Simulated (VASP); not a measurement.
**Al3B2N: relaxation of cell and atoms with PBE**

Al3B2N:

```
Al B N
1.0
     2.73052   -4.16383    0.00000
     2.73052    4.16383    0.00000
     0.00000    0.00000    2.71795
Al B N
3 2 1
Cartesian
  0.0000 0.0000 0.0000
  1.3653 -2.0819 1.3590
  1.3653 2.0819 1.3590
  2.7305 2.3681 0.0000
  2.7305 -2.3681 0.0000
  2.7305 0.0000 0.0000
```

The cell was generated, and may not be a known phase.

```yaml
Program: VASP 6.6.1
Task: relaxation of cell and atoms
Functional: PBE
Potentials_or_basis: VASP PAW PBE potentials, release 64 (Al, B, N)
Cutoff: 600 eV
k_mesh: 4 × 4 × 6
Occupations: gaussian, width 0.1 eV
Spin: no spin polarisation
Dipole_correction: no
Further_INCAR_settings: ALGO = Normal; EDIFF = 1e-06; IBRION = 2; EDIFFG = -0.04; NSW = 90; ISIF = 3
```

```yaml
Relaxed_volume: 12.62 Å³/atom
Relaxed_cell: a = 4.956 Å, b = 4.956 Å, c = 3.084 Å, α = 90.00°, β = 90.00°, γ = 91.90°
Space_group_after_relaxing_to_0.1_Å: Cmmm (No. 65)
Energy_gained_by_relaxing: 1425.9 meV/atom
Ionic_steps: 38
Pressure_after_relaxing: -0.1 GPa
Largest_force_after_relaxing: 0.027 eV/Å
Band_gap_on_the_k_mesh: zero (bands 10 and 11 overlap by 2.26 eV)
```

Forces in eV/Å, atoms in the order of the input:
```
Al   0.000  0.000  0.000
Al   0.000  0.000  0.000
Al   0.000  0.000  0.000
B    0.000 -0.027  0.000
B    0.000  0.027  0.000
N    0.000  0.000  0.000
```

Stress tensor (GPa, compression positive):
```
-0.34  0.00  0.00
 0.00  0.03  0.00
 0.00  0.00 -0.06
```

The path:
| step | energy change (eV) | largest force (eV/Å) | pressure (GPa) | volume (Å³) |
| --- | --- | --- | --- | --- |
| 1 | 0.0000 | 3.5801 | 47.89 | 61.80 |
| 2 | -2.3697 | 0.3509 | -11.37 | 93.61 |
| 3 | -2.7952 | 0.8302 | -1.79 | 81.94 |
| 4 | -3.0854 | 1.2912 | -2.49 | 81.13 |
| 5 | -4.1005 | 3.4677 | -3.59 | 78.05 |
| 6 | -6.2828 | 5.6857 | 23.24 | 68.84 |
| 7 | -5.5694 | 7.5275 | -0.03 | 73.64 |
| 8 | -6.4130 | 8.1388 | 10.70 | 70.66 |
| 9 | -6.4034 | 7.6378 | 15.38 | 69.87 |
| 10 | -6.3530 | 7.3144 | 17.77 | 69.52 |
| 11 | -6.9796 | 5.3597 | 13.63 | 70.59 |
| 12 | -7.9699 | 1.0764 | 5.55 | 73.82 |
| 13 | -8.1061 | 0.4778 | 3.62 | 75.26 |
| 14 | -8.1213 | 1.2175 | 2.97 | 76.01 |
| 15 | -8.1700 | 0.3660 | 0.83 | 76.53 |
| 16 | -8.1862 | 0.4816 | -1.29 | 77.11 |
| 17 | -8.1863 | 0.4322 | -1.15 | 77.08 |
| 18 | -8.1966 | 0.3907 | -1.09 | 76.98 |
| 19 | -8.2247 | 0.2764 | -0.96 | 76.67 |
| 20 | -8.2594 | 0.0818 | -0.42 | 76.03 |
| 21 | -8.3003 | 0.0786 | 1.62 | 74.59 |
| 22 | -8.1932 | 0.4234 | 7.26 | 71.14 |
| 23 | -8.3458 | 0.2965 | 3.09 | 73.60 |
| 24 | -8.3618 | 0.2873 | 2.95 | 73.65 |
| 25 | -8.3934 | 0.2251 | 2.60 | 73.80 |
| 26 | -8.3794 | 0.0336 | 1.95 | 73.99 |
| 27 | -8.3981 | 0.1695 | 2.20 | 73.91 |
| 28 | -8.3996 | 0.2051 | 2.42 | 73.86 |
| 29 | -8.4203 | 0.2430 | 2.06 | 74.14 |
| 30 | -8.4741 | 0.3489 | 1.08 | 74.97 |
| 31 | -8.5319 | 0.5411 | -0.58 | 76.61 |
| 32 | -8.5353 | 0.5963 | -1.04 | 77.14 |
| 33 | -8.5470 | 0.0605 | -1.62 | 76.99 |
| 34 | -8.5478 | 0.1135 | -1.81 | 76.93 |
| 35 | -8.5545 | 0.0043 | -0.54 | 76.09 |
| 36 | -8.5549 | 0.0371 | -0.19 | 75.86 |
| 37 | -8.5549 | 0.0404 | -0.16 | 75.84 |
| 38 | -8.5552 | 0.0272 | -0.12 | 75.72 |

Final structure:
```xyz
6
Lattice="3.4458 -3.5622 0.0000 3.4458 3.5622 0.0000 0.0000 0.0000 3.0845" Properties=species:S:1:pos:R:3 pbc="T T T"
Al    0.0000    0.0000    0.0000
Al    1.7229   -1.7811    1.5422
Al    1.7229    1.7811    1.5422
B     3.4458    1.3565    3.0845
B     3.4458   -1.3565    0.0000
N     3.4458    0.0000    0.0000
```

Levels at points of the mesh, in eV from the Fermi level:
| k point | band 7 | band 8 | band 9 | band 10 | band 11 | band 12 | band 13 | band 14 |
| --- | --- | --- | --- | --- | --- | --- | --- | --- |
| (0.00, 0.00, 0.00) | -3.72 | -2.40 | -1.71 | 0.61 | 2.09 | 2.88 | 3.29 | 3.29 |
| (0.50, 0.00, 0.00) | -3.65 | -2.31 | -0.95 | -0.16 | 1.41 | 3.82 | 4.28 | 4.46 |
| (0.50, 0.50, 0.00) | -3.10 | -2.02 | -0.92 | 1.31 | 2.83 | 2.89 | 3.04 | 4.20 |
| (0.00, 0.00, 0.50) | -3.91 | -3.85 | -3.49 | -0.62 | 0.20 | 0.71 | 2.16 | 2.33 |
| (0.50, 0.00, 0.50) | -4.71 | -2.15 | -1.79 | -1.04 | -0.03 | 0.36 | 0.96 | 2.25 |
| (0.50, 0.50, 0.50) | -5.37 | -3.99 | -3.03 | -0.53 | 0.56 | 0.72 | 2.05 | 5.58 |

It took 5.8 min on 1 thread of AMD EPYC 9R45 96-Core Processor (Zen 5), on a shared host, peak memory 0.18 GiB.

Caveat: the k points lie up to 0.34 Å⁻¹ apart in the final cell, too coarse for converged energies and pressures of a metal; the volume moved by over 15 % at a fixed basis, so the end points are rough.
